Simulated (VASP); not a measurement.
Here is a VASP 6.6.1 calculation.

File INCAR:

```
SYSTEM = BaTiO3
PREC     = Accurate       ! precision mode
ENCUT    = 600            ! plane-wave cutoff, eV
EDIFF    = 1E-6           ! SCF threshold, eV
ISMEAR   = -1             ! smearing method
SIGMA    = 0.05           ! smearing width, eV
LREAL    = .False.        ! projectors in reciprocal space
LASPH    = .True.         ! aspherical terms in the spheres
NELM     = 120            ! most SCF steps
ALGO     = Normal         ! electronic algorithm
ISIF     = 2              ! what is computed and relaxed
LWAVE    = .False.        ! write WAVECAR
LCHARG   = .True.         ! write CHGCAR
GGA      = PE             ! functional
LELF     = .True.         ! ELF
LVHAR    = .True.       
NBANDS   = 51             ! bands
GGA_COMPAT= .False.
```

The input KPOINTS:

```
regular mesh
0
Gamma
  2 2 1
  0 0 0
```

File POSCAR:

```
BaTiO3
1.0
    3.9998000000      0.0000000000      0.0000000000
    0.0000000000      3.9998000000      0.0000000000
    0.0000000000      0.0000000000      8.0360000000
Ba Ti O
2 2 6
Direct
    0.9993338700      0.0014896700      0.0020579800
    0.0006661300      0.9985103300      0.4979420200
    0.4893534700      0.4978615600      0.2399223900
    0.5106465300      0.5021384400      0.7420776100
    0.5027900500      0.5020959900      0.0107726400
    0.4972099500      0.4979040100      0.5052273600
    0.5056745700      0.0016777200      0.2580984100
    0.4943254300      0.9983222800      0.7569015900
    0.0077650300      0.4997120000      0.2626403600
    0.9922349700      0.5002880000      0.7523596400
```

Potentials or basis: VASP PAW PBE potentials, release 64 (Ba_sv, Ti_sv, O).

Command:

```console
$ cat potpaw_PBE.64/Ba_sv/POTCAR potpaw_PBE.64/Ti_sv/POTCAR potpaw_PBE.64/O/POTCAR > POTCAR
$ mpirun -np 1 vasp_std > vasp.out
```

Task: Estimate the largest force.

Result: 2.681 eV/Å.

Task: Predict the pressure.

Result: 6.6 GPa.

Forces in eV/Å, atoms in the order of the input:
```
Ba  -0.017 -0.034 -0.333
Ba   0.009  0.036  0.006
Ti  -0.756 -0.136 -1.008
Ti   0.835  0.149 -2.543
O   -0.036 -0.035  0.416
O    0.058  0.047  1.748
O    0.335  0.060  0.218
O   -0.353 -0.072  0.667
O    0.412  0.076  0.064
O   -0.488 -0.090  0.766
```

Caveat: the k points lie up to 0.79 Å⁻¹ apart; forces of over 1 eV/Å act on the atoms, so gaps and moduli don't describe the material at rest.

The PBE single point behind this (10 atoms in its input) took 47 s of wall time on one MPI rank of AMD EPYC 7R43 (Zen 3). The host was shared with other jobs.
